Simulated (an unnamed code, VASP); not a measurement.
# Two plane-wave programs on YN

The input INCAR:

```
SYSTEM = YN
PREC = Accurate
ENCUT = 600
EDIFF = 1E-6
ISMEAR = -1
SIGMA = 0.05
LREAL = .FALSE.
LASPH = .TRUE.
NELM = 120
ALGO = Normal
ISIF = 2
LWAVE = .FALSE.
LCHARG = .TRUE.
GGA = PE
LELF = .TRUE.
LVHAR = .TRUE.
NBANDS = 15
GGA_COMPAT = .FALSE.
```

KPOINTS

```
Automatic mesh
0
G
  5 5 5
  0 0 0
```

Contents of POSCAR:

```
YN
1.0
    0.0000000000      2.4385000000      2.4385000000
    2.4385000000      0.0000000000      2.4385000000
    2.4385000000      2.4385000000      0.0000000000
Y N
1 1
Direct
    0.0000000000      0.0000000000      0.0000000000
    0.5000000000      0.5000000000      0.5000000000
```

The input input.yaml:

```yaml
crystal:
  lattice:
    - [0.0, 2.4385, 2.4385]
    - [2.4385, 0.0, 2.4385]
    - [2.4385, 2.4385, 0.0]
  atoms:
    - { symbol: "Y", position: [0.0, 0.0, 0.0] }
    - { symbol: "N", position: [0.5, 0.5, 0.5] }
hamiltonian:
  xc: pbe
  pseudopotentials: { kind: paw }
kpoints:
  mp_grid: { grid: [5, 5, 5] }
scf:
  occupations: { method: fermi_dirac, width: 0.05 }
  n_extra_bands: 6
output:
  forces: true
  stress: true
  eigenvalues: true
  dos: { projected: true, de: 0.05, nscf_kmesh: { grid: [8, 8, 8] } }
```

Alike in both runs: functional PBE; k mesh 5 × 5 × 5; occupations fermi-dirac, width 0.05 eV; no spin polarisation.

|  | VASP | unnamed code |
| --- | --- | --- |
| version | VASP 6.6.1 | unnamed code |
| potentials or method | VASP PAW PBE potentials, release 64 (Y_sv, N) | unnamed-code PAW |
| plane-wave cutoff (eV) | 600 | 420 |
| valence electrons in the cell | 16 | 16 |
| task | single point | projected density of states |

|  | VASP | unnamed code | unnamed code less VASP |
| --- | --- | --- | --- |
| gap on the k mesh at the Fermi level (eV) | 0.34 | 0.34 | +0.003 |
| least direct gap on the mesh (eV) | 0.78 | 0.78 | +0.004 |
| pressure (GPa) | 3.0 | 3.3 | +0.27 |

The k mesh is coarse, so the values compare programs but aren't converged. Noted on the unnamed code's run: odd divisions of the mesh miss points on the zone boundary, where band edges often lie, so the gap on the mesh can be too wide.

How long it took:

- unnamed code: 1.2 s of wall time on 1 thread of an Intel Xeon at 2.3 GHz, started by `dft run input.yaml --threads 1 --pin off --max-ram 3584MiB --backend cpu --events-out ev --progress --plain --runs-dir out`.

Each time is that of a single run on a host shared with other jobs, which can slow it. A time includes anything else that the run computed. The unnamed code was a development build.
